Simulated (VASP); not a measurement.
A run of VASP 6.6.1:

Contents of INCAR:

```
ALGO = Normal
EDIFF = 1E-6
EDIFFG = -0.01
ENCUT = 600
GGA = PE
IBRION = 2
ISIF = 3
ISMEAR = 0
LASPH = True
LCHARG = False
LREAL = False
LWAVE = False
NELM = 80
NSW = 100
PREC = Accurate
SIGMA = 0.1
```

KPOINTS

```
k-points
0
Gamma
  22 22 20
```

POSCAR

```
TiC
1.0
    1.5611834964     -2.3756491922      0.0000000000
    1.5611834964      2.3756491922      0.0000000000
    0.0000000000      0.0000000000      2.8959738432
Ti C
1 1
Direct
    0.5000000000      0.5000000000      0.0000000000
    0.0000000000      0.0000000000      0.5000000000
```

Potentials or basis: VASP PAW PBE potentials, release 64 (Ti_sv, C).

The run is started by

```sh
$ cat potpaw_PBE.64/Ti_sv/POTCAR potpaw_PBE.64/C/POTCAR > POTCAR
$ mpirun -np 1 vasp_std > vasp.out
```

Hardware: 1 thread of Intel(R) Xeon(R) 6975P-C (Granite Rapids) (shared host).

Question: How long does it take, and how much memory?

Answer: Wall time 7.4 min on 1 thread of Intel(R) Xeon(R) 6975P-C (Granite Rapids) (shared host), peak memory 0.62 GiB. Counts: scf iterations 40, k points 1463, ion steps 5.
